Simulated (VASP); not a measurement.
# SiC in VASP: further runs

Runs on SiC. Level: PBE+D3(BJ). Tasks: single point.

All numbers are computed with VASP 6.6.1; they aren't measurements. Logs are shortened: lines on timing, memory, paths and dates and some standing lists are left out, and cuts for length are marked.

## (1) The cell of the first run

The cell holds a slab with vacuum, 2 atoms: a = 3.173 Å, b = 3.173 Å, c = 28.000 Å, α = 90.00°, β = 90.00°, γ = 120.00°.

## (2) Single point, PBE+D3(BJ)

INCAR reads:

```
SYSTEM = SiC
ALGO = Normal ; DIPOL = 0.5 0.5 0.500
EDIFF = 1E-6 ; ENCUT = 520
GGA = PE ; GGA_COMPAT = .False.
IDIPOL = 3 ; ISIF = 2
ISMEAR = 0 ; IVDW = 12
LASPH = .True. ; LCHARG = .False.
LDIPOL = .True. ; LREAL = .False.
LWAVE = .False. ; NBANDS = 11
NELM = 120 ; NELMDL = -8
PREC = Accurate ; SIGMA = 0.1
```

KPOINTS reads:

```
k-points
0
Gamma
  6 6 1
  0 0 0
```

POSCAR reads:

```
SiC
1.0
    3.1734952340      0.0000000000      0.0000000000
   -1.5867476170      2.7483274914      0.0000000000
    0.0000000000      0.0000000000     28.0000000000
C Si
1 1
Direct
    0.3333333333      0.6666666667      0.5066785714
    0.6666666667      0.3333333333      0.4933214286
```

Potentials or basis: VASP PAW PBE potentials, release 64 (C, Si).

On the command line:

```console
$ cat potpaw_PBE.64/C/POTCAR potpaw_PBE.64/Si/POTCAR > POTCAR
$ mpirun -np 1 vasp_std > vasp.out
```

OUTCAR:

```text
SYSTEM = SiC
   EDIFF = 1E-6
   ENCUT = 520
   GGA = PE
   ISIF = 2
   ISMEAR = 0
   IVDW = 12
   LASPH = .True.
   LREAL = .False.
   NELM = 120
   NELMDL = -8
   PREC = Accurate
 IVDW          = 12

 ion  position               nearest neighbor table
   1  0.333  0.667  0.507-   2 1.87   2 1.87   2 1.87
   2  0.667  0.333  0.493-   1 1.87   1 1.87   1 1.87

  LATTYP: Found a hexagonal cell.
 ALAT       =     3.1734952340
 C/A-ratio  =     8.8230792660

  Lattice vectors:

 A1 = (   3.1734952340,   0.0000000000,   0.0000000000)
 A2 = (  -1.5867476170,   2.7483274914,   0.0000000000)
 A3 = (   0.0000000000,   0.0000000000,  28.0000000000)

Analysis of symmetry for initial positions (statically):
=====================================================================
 Subroutine PRICEL returns:
 Original cell was already a primitive cell.

 Routine SETGRP: Setting up the symmetry group for a
 hexagonal supercell.

 Subroutine GETGRP returns: Found  6 space group operations
 (whereof  6 operations were pure point group operations)
 out of a pool of 24 trial point group operations.

The static configuration has the point symmetry C_3v.

Analysis of symmetry for dynamics (positions and initial velocities):
=====================================================================
 Subroutine PRICEL returns:
 Original cell was already a primitive cell.

 Routine SETGRP: Setting up the symmetry group for a
 hexagonal supercell.

 Subroutine GETGRP returns: Found  6 space group operations
 (whereof  6 operations were pure point group operations)
 out of a pool of 24 trial point group operations.

The dynamic configuration has the point symmetry C_3v.

 Subroutine INISYM returns: Found  6 space group operations
 (whereof  6 operations are pure point group operations),
 and found     1 'primitive' translations

----------------------------------------------------------------------------------------

                                     Primitive cell

  volume of cell :     244.2105

  direct lattice vectors                    reciprocal lattice vectors
     3.173495234  0.000000000  0.000000000     0.315109974  0.181928828  0.000000000
    -1.586747617  2.748327491  0.000000000     0.000000000  0.363857656  0.000000000
     0.000000000  0.000000000 28.000000000     0.000000000  0.000000000  0.035714286

  length of vectors
     3.173495234  3.173495234 28.000000000     0.363857656  0.363857656  0.035714286

  position of ions in fractional coordinates (direct lattice)
     0.333333333  0.666666667  0.506678571
     0.666666667  0.333333333  0.493321429

  ion indices of the primitive-cell ions
   primitive index   ion index
                 1           1
                 2           2

----------------------------------------------------------------------------------------

 KPOINTS: k-points

Automatic generation of k-mesh.
 Grid dimensions read from file:
 generate k-points for:    6    6    1

 Generating k-lattice:

  Cartesian coordinates                     Fractional coordinates (reciprocal lattice)
     0.052518329  0.030321471  0.000000000     0.166666667  0.000000000  0.000000000
     0.000000000  0.060642943  0.000000000     0.000000000  0.166666667  0.000000000
     0.000000000  0.000000000  0.035714286     0.000000000  0.000000000  1.000000000

  Length of vectors
     0.060642943  0.060642943  0.035714286

  Shift w.r.t. Gamma in fractional coordinates (k-lattice)
     0.000000000  0.000000000  0.000000000

 Subroutine IBZKPT returns following result:
 ===========================================

 Found      7 irreducible k-points:

 Following reciprocal coordinates:
            Coordinates               Weight
  0.000000  0.000000  0.000000      1.000000
  0.166667  0.000000  0.000000      6.000000
  0.333333  0.000000  0.000000      6.000000
  0.500000  0.000000  0.000000      3.000000
  0.166667  0.166667  0.000000      6.000000
  0.333333  0.166667  0.000000     12.000000
  0.333333  0.333333  0.000000      2.000000
   k-points           NKPTS =      7   k-points in BZ     NKDIM =      7   number of bands    NBANDS=     11
   number of dos      NEDOS =    301   number of ions     NIONS =      2
   total plane-waves  NPLWV = 120960
   dimension x,y,z NGX =    24 NGY =   24 NGZ =  210
   dimension x,y,z NGXF=    48 NGYF=   48 NGZF=  420
   ions per type =               1   1
   NGX,Y,Z   is equivalent  to a cutoff of  12.57, 12.57, 12.47 a.u.
   NGXF,Y,Z  is equivalent  to a cutoff of  25.15, 25.15, 24.94 a.u.
 SYSTEM =  SiC
   PREC   = accura    normal or accurate (medium, high low for compatibility)
   ISTART =      0    job   : 0-new  1-cont  2-samecut
   ICHARG =      2    charge: 1-file 2-atom 10-const
   ISPIN  =      1    spin polarized calculation?
   LNONCOLLINEAR =      F non collinear calculations
   LSORBIT =      F    spin-orbit coupling
   LASPH  =      T    aspherical Exc in radial PAW
   ENCUT  =  520.0 eV  38.22 Ry    6.18 a.u.   5.90  5.90 52.06*2*pi/ulx,y,z
   NELM   =    120;   NELMIN=  2; NELMDL= -8     # of ELM steps
   EDIFF  = 0.1E-05   stopping-criterion for ELM
   LREAL  =      F    real-space projection
   EDIFFG = 0.1E-04   stopping-criterion for IOM
   NSW    =      0    number of steps for IOM
   IBRION =     -1    ionic relax: 0-MD 1-quasi-New 2-CG
   NFREE  =      0    steps in history (QN), initial steepest desc. (CG)
   ISIF   =      2    stress and relaxation
   ISYM   =      2    0-nonsym 1-usesym 2-fastsym
   POTIM  = 0.5000    time-step for ionic-motion
   TEBEG  =    0.0;   TEEND  =   0.0 temperature during run
   PSTRESS=    0.0 pullay stress
   NELECT =       8.0000    total number of electrons
   NUPDOWN=      -1.0000    fix difference up-down
   EMIN   =  10.00;   EMAX   =-10.00  energy-range for DOS
   EFERMI =   0.00;   METHOD = LEGACY
   ISMEAR =     0;   SIGMA  =   0.10  broadening in eV -4-tet -1-fermi 0-gaus
   EFERMI_NEDOS =   21; number of points for ismear=-14 and -15
   IALGO  =     38    algorithm
   IMIX   =      4    mixing-type and parameters
     AMIX     =   0.40;   BMIX     =  1.00
     AMIX_MAG =   1.60;   BMIX_MAG =  1.00
  volume/ion in A,a.u.               =     122.11       824.01
  Fermi-wavevector in a.u.,A,eV,Ry     =   0.523822  0.989879  3.733289  0.274389
  Thomas-Fermi vector in A             =   1.543283
   LORBIT       =      0    0 simple, 1 ext, 2 COOP (PROOUT), +10 PAW based schemes
   GGA     = PE    functional components
   LHFCALC =     F    Hartree Fock is set to
   AEXX    =    0.0000 exact exchange contribution
   IVDW    =    12    specifies the selected vdW correction
   LEPSILON=     F    determine dielectric tensor
   LRPA    =     F    only Hartree local field effects (RPA)
 non-spin polarized calculation
 Gauss-broadening in eV      SIGMA  =   0.10
  energy-cutoff  :      520.00
  volume of cell :      244.21
 maximum number of plane-waves:      6597
 NGX is ok and might be reduce to    24
   NGX = 11   NGY = 11   NGZ =105

 number of electron       8.0000001 magnetization

 dipolmoment           0.000000      0.000000      0.068949 electrons x Angstroem

 Free energy of the ion-electron system (eV)
  ---------------------------------------------------
  ext. energy  EPLUGINS =         0.00000000
  ---------------------------------------------------
  free energy    TOTEN  =       -13.57589684 eV

  energy without entropy =      -13.57589684  energy(sigma->0) =      -13.57589684

 E-fermi :  -3.5847     XC(G=0):  -1.5835

 val. band max:       -4.0229708265   @ k =   0.3333   0.3333   0.0000
 cond. band min:      -2.3277388420   @ k =   0.3333   0.3333   0.0000
 fundamental gap:      1.6952319845
 Fermi energy:        -3.5846919200

 k-point     1 :       0.0000    0.0000    0.0000
  band No.  band energies     occupation
      1     -17.2342      2.00000
      2      -7.6973      2.00000
      3      -5.0213      2.00000
      4      -5.0213      2.00000
      5      -1.8023      0.00000
      6       0.3806      0.00000
      7       0.7975      0.00000
      8       1.5488      0.00000
      9       1.6749      0.00000
     10       2.1793      0.00000
     11       2.5677      0.00000

 k-point     2 :       0.1667    0.0000    0.0000
  band No.  band energies     occupation
      1     -16.8057      2.00000
      2      -7.3173      2.00000
      3      -6.7384      2.00000
      4      -5.4906      2.00000
      5      -1.2946      0.00000
      6       0.9202      0.00000
      7       1.3245      0.00000
      8       1.8412      0.00000
      9       2.1048      0.00000
     10       2.3420      0.00000
     11       2.8038      0.00000

 k-point     3 :       0.3333    0.0000    0.0000
  band No.  band energies     occupation
      1     -15.6087      2.00000
      2      -9.7423      2.00000
      3      -6.2247      2.00000
      4      -5.9660      2.00000
      5      -1.1883      0.00000
      6       0.2302      0.00000
      7       2.1064      0.00000
      8       2.8373      0.00000
      9       3.2603      0.00000
     10       3.7807      0.00000
     11       4.1788      0.00000

 k-point     4 :       0.5000    0.0000    0.0000
  band No.  band energies     occupation
      1     -14.4935      2.00000
      2     -11.5081      2.00000
      3      -6.5281      2.00000
      4      -4.7521      2.00000
      5      -2.2920      0.00000
      6      -0.4174      0.00000
      7       3.6914      0.00000
      8       4.2989      0.00000
      9       5.4157      0.00000
     10       5.5212      0.00000
     11       5.7909      0.00000

 k-point     5 :       0.1667    0.1667    0.0000
  band No.  band energies     occupation
      1     -15.9860      2.00000
      2      -8.6755      2.00000
      3      -6.7095      2.00000
      4      -6.3511      2.00000
      5      -0.8899      0.00000
      6       1.6932      0.00000
      7       2.1939      0.00000
      8       2.3213      0.00000
      9       2.5720      0.00000
     10       3.2688      0.00000
     11       3.4911      0.00000

 k-point     6 :       0.3333    0.1667    0.0000
  band No.  band energies     occupation
      1     -14.6373      2.00000
      2     -10.8025      2.00000
      3      -7.7765      2.00000
      4      -4.8988      2.00000
      5      -1.7897      0.00000
      6       1.2755      0.00000
      7       3.1287      0.00000
      8       4.0453      0.00000
      9       4.4372      0.00000
     10       4.7950      0.00000
     11       5.4225      0.00000

 k-point     7 :       0.3333    0.3333    0.0000
  band No.  band energies     occupation
      1     -13.9425      2.00000
      2     -11.0420      2.00000
      3      -9.1552      2.00000
      4      -4.0230      2.00000
      5      -2.3277      0.00000
      6       1.6884      0.00000
      7       3.8353      0.00000
      8       4.9797      0.00000
      9       5.5583      0.00000
     10       6.5930      0.00000
     11       6.7215      0.00000

------------------------ aborting loop because EDIFF is reached ----------------------------------------

 vacuum level on the upper side and lower side of the slab       (xc-potential included)         0.694        -0.709

 Edisp (eV)   -0.23635

 E8    (eV) :    -0.0941

  FORCE on cell =-STRESS in cart. coord.  units (eV):
  Direction    XX          YY          ZZ          XY          YZ          ZX
  --------------------------------------------------------------------------------------
  -------------------------------------------------------------------------------------
  Total      -2.92010    -2.92010    -0.81237     0.00000     0.00000     0.00000
  in kB     -19.15775   -19.15775    -5.32965     0.00000     0.00000     0.00000
  external pressure =      -14.55 kB  Pullay stress =        0.00 kB

 VOLUME and BASIS-vectors are now :
 -----------------------------------------------------------------------------
  energy-cutoff  :      520.00
  volume of cell :      244.21
      direct lattice vectors                 reciprocal lattice vectors
     3.173495234  0.000000000  0.000000000     0.315109974  0.181928828  0.000000000
    -1.586747617  2.748327491  0.000000000     0.000000000  0.363857656  0.000000000
     0.000000000  0.000000000 28.000000000     0.000000000  0.000000000  0.035714286

 POSITION                                       TOTAL-FORCE (eV/Angst)
 -----------------------------------------------------------------------------------
     -0.00000      1.83222     14.18700         0.000000      0.000000     -2.160006
      1.58675      0.91611     13.81300        -0.000000      0.000000      2.160006
 -----------------------------------------------------------------------------------
    total drift:                                0.000000     -0.000000     -0.000040

  FREE ENERGIE OF THE ION-ELECTRON SYSTEM (eV)
  ---------------------------------------------------
  free  energy   TOTEN  =       -13.8122437135 eV

  energy  without entropy=      -13.8122437135  energy(sigma->0) =      -13.81224371

 vacuum level on the upper side and lower side of the slab         1.862         0.430
```

Wall time 29 s (1 thread of Intel Xeon Platinum 8559C (Emerald Rapids), shared host); peak memory 0.34 GiB.

What came out:

```yaml
Free_energy: -13.8122 eV
Largest_force: 2.160 eV/Å
Band_gap_on_the_k_mesh: 1.70 eV
Dispersion_energy_per_atom: -0.118 eV
```

Forces in eV/Å, atoms in the order of the input:
```
C    0.000  0.000 -2.160
Si   0.000  0.000  2.160
```

## (3) Single point, PBE+D3(BJ)

INCAR reads:

```
SYSTEM = SiC
PREC = Accurate ; ENCUT = 520
EDIFF = 1E-6 ; ISMEAR = 0
SIGMA = 0.1 ; LREAL = .False.
LASPH = .True. ; NELM = 120
ALGO = Normal ; ISIF = 2
LWAVE = .False. ; LCHARG = .True.
LDIPOL = .True. ; IDIPOL = 3
DIPOL = 0.5 0.5 0.500 ; GGA = PE
IVDW = 12 ; LELF = .True.
LVHAR = .True. ; LVACPOTAV = .True.
NBANDS = 11 ; GGA_COMPAT = .False.
NELMDL = -8
```

KPOINTS reads:

```
regular mesh
0
Gamma
  9 9 1
  0 0 0
```

POSCAR is that of step 2.

Potentials or basis: VASP PAW PBE potentials, release 64 (C, Si).

On the command line:

```console
$ cat potpaw_PBE.64/C/POTCAR potpaw_PBE.64/Si/POTCAR > POTCAR
$ mpirun -np 1 vasp_std > vasp.out
```

Wall time 45 s (1 thread of Intel Xeon Platinum 8559C (Emerald Rapids), shared host); peak memory 0.35 GiB.

It converged, with:

| Quantity | Value |
| --- | --- |
| Free energy | -13.8162 eV |
| Largest force | 2.155 eV/Å |
| Band gap on the k mesh | 1.70 eV |
| Dispersion energy per atom | -0.118 eV |

Forces on the atoms (eV/Å):
```
C    0.000  0.000 -2.155
Si   0.000  0.000  2.155
```

Levels at points of the mesh, in eV from the valence-band top:
| k point | band 2 | band 3 | band 4 | band 5 | band 6 | band 7 |
| --- | --- | --- | --- | --- | --- | --- |
| (0.00, 0.00, 0.00) | -3.67 | -1.00 | -1.00 | 2.22 | 4.41 | 4.84 |
